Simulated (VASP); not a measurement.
# B2P3 (Pm-3m) in VASP: relaxation of cell and atoms with PBE

Aim: the relaxation of cell and atoms of B2P3 with PBE.

Program: VASP 6.6.1. These are calculated values, not measurements. Logs are shortened: lines on timing, memory, paths and dates and some standing lists are left out, and cuts for length are marked.

## 1. The cell of the first run

The structure is cubic, space group Pm-3m (No. 221). The conventional cell has a = 4.392 Å, b = 4.392 Å, c = 4.392 Å, α = 90.00°, β = 90.00°, γ = 90.00°. Within 2.9 Å of B (site symmetry m-3m) lie 6 P at 2.20 Å. Within 4.1 Å of B (site symmetry m-3m) lie 12 P at 3.11 Å and 8 B at 3.80 Å. P (site symmetry 4/mmm) has 2 B at 2.20 Å within 2.9 Å.

The cell was generated, and may not be a known phase.

## 2. Relaxation of cell and atoms, PBE

Input file INCAR:

```
SYSTEM = B2P3
PREC = Accurate ; ENCUT = 500
EDIFF = 1E-7 ; ISMEAR = 0
SIGMA = 0.2 ; LREAL = .FALSE.
LASPH = .TRUE. ; NELM = 120
ALGO = Normal ; ISIF = 3
LWAVE = .FALSE. ; LCHARG = .FALSE.
GGA = PE ; IBRION = 2
NSW = 36 ; EDIFFG = -0.08
GGA_COMPAT = .FALSE. ; NELMIN = 4
```

Input file KPOINTS:

```
Automatic mesh
0
G
  4 4 4
  0 0 0
```

Input file POSCAR:

```
B2P3
1.0
    4.3918283600      0.0000000000      0.0000000000
    0.0000000000      4.3918283600      0.0000000000
    0.0000000000      0.0000000000      4.3918283600
B P
2 3
Direct
    0.0000000000      0.0000000000      0.0000000000
    0.5000000000      0.5000000000      0.5000000000
    0.5000000000      0.0000000000      0.0000000000
    0.0000000000      0.5000000000      0.0000000000
    0.0000000000      0.0000000000      0.5000000000
```

Potentials or basis: VASP PAW PBE potentials, release 64 (B, P).

Launch:

```sh
> cat potpaw_PBE.64/B/POTCAR potpaw_PBE.64/P/POTCAR > POTCAR
> mpirun -np 1 vasp_std > vasp.out
```

OUTCAR:

```text
SYSTEM = B2P3
   PREC = Accurate
   ENCUT = 500
   EDIFF = 1E-7
   ISMEAR = 0
   LREAL = .FALSE.
   LASPH = .TRUE.
   NELM = 120
   ISIF = 3
   GGA = PE
   IBRION = 2
   NSW = 36
   EDIFFG = -0.08
   NELMIN = 4

 ion  position               nearest neighbor table
   1  0.000  0.000  0.000-   3 2.20   4 2.20   5 2.20   5 2.20   4 2.20   3 2.20
   2  0.500  0.500  0.500-
   3  0.500  0.000  0.000-   1 2.20   1 2.20
   4  0.000  0.500  0.000-   1 2.20   1 2.20
   5  0.000  0.000  0.500-   1 2.20   1 2.20

  LATTYP: Found a simple cubic cell.
 ALAT       =     4.3918283600

  Lattice vectors:

 A1 = (   4.3918283600,   0.0000000000,   0.0000000000)
 A2 = (   0.0000000000,   4.3918283600,   0.0000000000)
 A3 = (   0.0000000000,   0.0000000000,   4.3918283600)

Analysis of symmetry for initial positions (statically):
=====================================================================
 Subroutine PRICEL returns:
 Original cell was already a primitive cell.

 Routine SETGRP: Setting up the symmetry group for a
 simple cubic supercell.

 Subroutine GETGRP returns: Found 48 space group operations
 (whereof 48 operations were pure point group operations)
 out of a pool of 48 trial point group operations.

The static configuration has the point symmetry O_h .

Analysis of symmetry for dynamics (positions and initial velocities):
=====================================================================
 Subroutine PRICEL returns:
 Original cell was already a primitive cell.

 Routine SETGRP: Setting up the symmetry group for a
 simple cubic supercell.

 Subroutine GETGRP returns: Found 48 space group operations
 (whereof 48 operations were pure point group operations)
 out of a pool of 48 trial point group operations.

The dynamic configuration has the point symmetry O_h .

 Subroutine INISYM returns: Found 48 space group operations
 (whereof 48 operations are pure point group operations),
 and found     1 'primitive' translations

----------------------------------------------------------------------------------------

                                     Primitive cell

  volume of cell :      84.7103

  direct lattice vectors                    reciprocal lattice vectors
     4.391828360  0.000000000  0.000000000     0.227695601  0.000000000  0.000000000
     0.000000000  4.391828360  0.000000000     0.000000000  0.227695601  0.000000000
     0.000000000  0.000000000  4.391828360     0.000000000  0.000000000  0.227695601

  length of vectors
     4.391828360  4.391828360  4.391828360     0.227695601  0.227695601  0.227695601

  position of ions in fractional coordinates (direct lattice)
     0.000000000  0.000000000  0.000000000
     0.500000000  0.500000000  0.500000000
[... 64 lines left out ...]
   LSORBIT =      F    spin-orbit coupling
   LASPH  =      T    aspherical Exc in radial PAW
   ENCUT  =  500.0 eV  36.75 Ry    6.06 a.u.   8.01  8.01  8.01*2*pi/ulx,y,z
   NELM   =    120;   NELMIN=  4; NELMDL= -5     # of ELM steps
   EDIFF  = 0.1E-06   stopping-criterion for ELM
   LREAL  =      F    real-space projection
   EDIFFG = -.8E-01   stopping-criterion for IOM
   NSW    =     36    number of steps for IOM
   IBRION =      2    ionic relax: 0-MD 1-quasi-New 2-CG
   NFREE  =      1    steps in history (QN), initial steepest desc. (CG)
   ISIF   =      3    stress and relaxation
   ISYM   =      2    0-nonsym 1-usesym 2-fastsym
   POTIM  = 0.5000    time-step for ionic-motion
   TEBEG  =    0.0;   TEEND  =   0.0 temperature during run
   PSTRESS=    0.0 pullay stress
   NELECT =      21.0000    total number of electrons
   NUPDOWN=      -1.0000    fix difference up-down
   EMIN   =  10.00;   EMAX   =-10.00  energy-range for DOS
   EFERMI =   0.00;   METHOD = LEGACY
   ISMEAR =     0;   SIGMA  =   0.20  broadening in eV -4-tet -1-fermi 0-gaus
   EFERMI_NEDOS =   21; number of points for ismear=-14 and -15
   IALGO  =     38    algorithm
   IMIX   =      4    mixing-type and parameters
     AMIX     =   0.40;   BMIX     =  1.00
     AMIX_MAG =   1.60;   BMIX_MAG =  1.00
  volume/ion in A,a.u.               =      16.94       114.33
  Fermi-wavevector in a.u.,A,eV,Ry     =   1.028417  1.943426 14.390086  1.057641
  Thomas-Fermi vector in A             =   2.162412
   LORBIT       =      0    0 simple, 1 ext, 2 COOP (PROOUT), +10 PAW based schemes
   GGA     = PE    functional components
   LHFCALC =     F    Hartree Fock is set to
   AEXX    =    0.0000 exact exchange contribution
   IVDW    =     0    specifies the selected vdW correction
   LEPSILON=     F    determine dielectric tensor
   LRPA    =     F    only Hartree local field effects (RPA)
 conjugate gradient relaxation of ions
 non-spin polarized calculation
 Gauss-broadening in eV      SIGMA  =   0.20
  energy-cutoff  :      500.00
  volume of cell :       84.71
 maximum number of plane-waves:      2176
   NGX = 17   NGY = 17   NGZ = 17

--------------------------------------- Ionic step        1  -------------------------------------------

 number of electron      21.0000001 magnetization

 Free energy of the ion-electron system (eV)
  ---------------------------------------------------
  ext. energy  EPLUGINS =         0.00000000
  ---------------------------------------------------
  free energy    TOTEN  =       -21.51968799 eV

  energy without entropy =      -21.45877470  energy(sigma->0) =      -21.48923135

 E-fermi :   4.4301     XC(G=0):  -9.9472

 val. band max:        4.4194988639   @ k =   0.2500   0.0000   0.0000
 cond. band min:       4.5186188307   @ k =   0.5000   0.2500   0.0000
 fundamental gap:      0.0991199667
 Fermi energy:         4.4300879739

 k-point     1 :       0.0000    0.0000    0.0000
  band No.  band energies     occupation
      1      -9.0611      2.00000
      2      -3.5905      2.00000
      3      -3.5905      2.00000
      4      -1.1882      2.00000
      5      -1.1882      2.00000
      6      -1.1882      2.00000
      7      -0.5289      2.00000
      8       4.1486      1.95346
      9       4.3896      1.22519
     10       4.3896      1.22519
     11       4.3896      1.22519
     12       5.1662      0.00000
     13       5.1662      0.00000
     14       5.1662      0.00000
[... 228 lines left out ...]
--------------------------------------- Ionic step        3  -------------------------------------------

 number of electron      20.9999997 magnetization

 Free energy of the ion-electron system (eV)
  ---------------------------------------------------
  ext. energy  EPLUGINS =         0.00000000
  ---------------------------------------------------
  free energy    TOTEN  =       -22.88836618 eV

  energy without entropy =      -22.84101382  energy(sigma->0) =      -22.86469000

 E-fermi :   7.3220     XC(G=0): -11.1175

 val. band max:        7.2119962461   @ k =   0.2500   0.2500   0.0000
 cond. band min:       7.4707691000   @ k =   0.2500   0.2500   0.2500
 fundamental gap:      0.2587728539
 Fermi energy:         7.3220473159

 k-point     1 :       0.0000    0.0000    0.0000
  band No.  band energies     occupation
      1      -8.3871      2.00000
      2      -0.3556      2.00000
      3      -0.3556      2.00000
      4       0.0846      2.00000
      5       0.0846      2.00000
      6       0.0846      2.00000
      7       1.8183      2.00000
      8       7.1874      1.65890
      9       7.1874      1.65890
     10       7.1874      1.65890
     11       8.4985      0.00000
     12       8.4985      0.00000
     13       8.4985      0.00000
     14       9.0637      0.00000
[... 183 lines left out ...]
  FREE ENERGIE OF THE ION-ELECTRON SYSTEM (eV)
  ---------------------------------------------------
  free  energy   TOTEN  =       -22.8883661806 eV

  energy  without entropy=      -22.8410138161  energy(sigma->0) =      -22.86469000

 reached required accuracy - stopping structural energy minimisation
```

Wall time 22 s (1 thread of Intel Xeon 8481C, shared host); peak memory 0.17 GiB.

What came out:

```
Free energy                           : -22.8884 eV
Relaxed volume                        : 12.79 Å³/atom
Relaxed cell                          : a = 3.999 Å, b = 3.999 Å, c = 3.999 Å, α = 90.00°, β = 90.00°, γ = 90.00°
Space group after relaxing (to 0.1 Å) : Pm-3m (No. 221)
Energy gained by relaxing             : 273.7 meV/atom
Ionic steps                           : 3
Pressure after relaxing               : -0.4 GPa
Band gap on the k mesh                : zero (an odd number of electrons rules out a gap without spin polarisation)
```

The path:
| step | energy change (eV) | largest force (eV/Å) | pressure (GPa) | volume (Å³) |
| --- | --- | --- | --- | --- |
| 1 | 0.0000 | 0.0000 | -15.75 | 84.71 |
| 2 | -1.3461 | 0.0000 | -3.28 | 65.89 |
| 3 | -1.3687 | 0.0000 | -0.41 | 63.97 |

Final structure:
```xyz
5
Lattice="3.9993 0.0000 0.0000 0.0000 3.9993 0.0000 0.0000 0.0000 3.9993" Properties=species:S:1:pos:R:3 pbc="T T T"
B     0.0000    0.0000    0.0000
B     1.9997    1.9997    1.9997
P     1.9997    0.0000    0.0000
P     0.0000    1.9997    0.0000
P     0.0000    0.0000    1.9997
```

Caveat: the volume moved by over 15 % at a fixed basis, so the end points are rough; an odd number of electrons without spin polarisation forces a metal; a magnetic or distorted state may lie lower.

The gap in the log of VASP goes by the Fermi energy; the results here count the filled bands.